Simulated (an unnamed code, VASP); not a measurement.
## Two plane-wave programs on HgTe

The input INCAR:

```
SYSTEM = HgTe
PREC = Accurate
ENCUT = 520
EDIFF = 1E-6
ISMEAR = 0
SIGMA = 0.15
LREAL = .False.
LASPH = .True.
NELM = 80
ALGO = Normal
ISIF = 2
LWAVE = .False.
LCHARG = .False.
GGA = PE
NBANDS = 26
```

File KPOINTS:

```
Automatic mesh
0
Gamma
  10 10 8
  0 0 0
```

Contents of POSCAR:

```
HgTe
1.0
    2.9664296394     -3.4783879297      0.0111241111
    2.9664296394      3.4783879297      0.0111241111
    0.0220431631      0.0000000000      5.8781768394
Hg Te
2 2
Direct
    0.3319444959      0.6680555041      0.7500000000
    0.6680555041      0.3319444959      0.2500000000
    0.7707545029      0.2292454971      0.7500000000
    0.2292454971      0.7707545029      0.2500000000
```

Input for the unnamed code:

```yaml
crystal:
  lattice:
    - [2.9664296394, -3.4783879297, 0.0111241111]
    - [2.9664296394, 3.4783879297, 0.0111241111]
    - [0.0220431631, 0.0, 5.8781768394]
  atoms:
    - { symbol: Hg, position: [0.3319444959, 0.6680555041, 0.75] }
    - { symbol: Hg, position: [0.6680555041, 0.3319444959, 0.25] }
    - { symbol: Te, position: [0.7707545029, 0.2292454971, 0.75] }
    - { symbol: Te, position: [0.2292454971, 0.7707545029, 0.25] }
basis:
  ecutwfc: 420
kpoints:
  mp_grid: { grid: [10, 10, 8] }
hamiltonian:
  xc: pbe
scf:
  occupations: { method: gaussian, width: 0.15 }
output:
  forces: true
  stress: true
  eigenvalues: true
```

Change from the starting cell: strain +0.0075 x Voigt [0, 0, 0, 0, 1, 0], atoms carried along.

Alike in both runs: task single point; functional PBE; k mesh 10 × 10 × 8; occupations gaussian, width 0.15 eV; no spin polarisation.

|  | VASP | unnamed code |
| --- | --- | --- |
| version | VASP 6.6.1 | unnamed code |
| potentials or method | VASP PAW PBE potentials, release 64 (Hg, Te), cutoff 520 eV | scalar-relativistic, plane waves, PAW |
| valence electrons in the cell | 36 | 72 |

VASP gave:

| Property | Result |
| --- | --- |
| gap on the k mesh at the Fermi level (eV) | none |
| pressure (GPa) | 0.1 |
| traceless stress, the component that is largest in VASP (GPa) | -0.11 |
| rms of the force components (eV/Å) | 0.004 |

Q: Which values does the unnamed code return?

A: gap on the k mesh at the Fermi level (eV): none; pressure (GPa): 0.0; traceless stress, the component that is largest in VASP (GPa): -0.11; rms of the force components (eV/Å): 0.001.

Atom by atom the forces differ by 0.004 eV/Å (rms over components). A gap of «none» marks a metal or a gap that the smearing closes. VASP's potentials hold 36 valence electrons a cell and the unnamed code's 72, so a difference there can come from the potentials and not from the codes.

Spin-orbit coupling is off throughout.

How long it took:

|  | unnamed code | VASP |
| --- | --- | --- |
| wall time | 20 s | not given |
| run on | 1 thread | 1 core |
| processor | AMD EPYC 9R45 (Zen 5) | AMD EPYC 7R13 (Zen 3) |
| launch command | `dft run input.yaml --threads 1 --pin off --max-ram 2560MiB --backend cpu --events-out ev --progress --plain --runs-dir out` | `mpirun -np 1 vasp_std > vasp.out` |

Each run was timed once on a shared host, so it is rough. A time includes anything else that the run computed. The unnamed code was a development build.
